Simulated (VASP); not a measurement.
The system is CsSnBr3.

```
Cs Sn Br
1.0
     5.79560    0.00000    0.00000
     0.00000    5.79560    0.00000
     0.00000    0.00000    5.79560
Cs Sn Br
1 1 3
Direct
  0.00000 0.00000 0.00000
  0.50000 0.50000 0.50000
  0.50000 0.00000 0.50000
  0.50000 0.50000 0.00000
  0.00000 0.50000 0.50000
```

Base run:

```yaml
Program: VASP 6.6.1
Functional: PBE
Potentials_or_basis: VASP PAW PBE potentials, release 64 (Cs_sv, Sn_d, Br)
Cutoff: 400 eV
k_mesh: 6 × 6 × 6
Occupations: gaussian, width 0.01 eV
Spin: no spin polarisation
```

Its results: band gap on the k mesh 0.38 eV; pressure 1.1 GPa.

Q: The run is repeated on the same cell with these changes: functional from PBE to LDA; potentials or basis from VASP PAW PBE potentials, release 64 (Cs_sv, Sn_d, Br) to VASP PAW LDA potentials, release 64 (Cs_sv, Sn_d, Br). What comes out?

A: Band gap on the k mesh 0.30 eV; pressure -1.5 GPa.

Caveats: semilocal functionals underestimate gaps, and a narrow one can read as zero; spin-orbit coupling is left out, which moves the levels of the heavy elements.

A k mesh can miss the band edges.

Timing: of two timed runs behind this (inputs of 5 atoms), the shorter took 62 s of wall time and the longer 73 s, on one MPI rank of Intel Xeon Platinum 8375C (Ice Lake). Launch command: `mpirun -np 1 vasp_std > vasp.out`. The hosts were shared, so the times are rough.
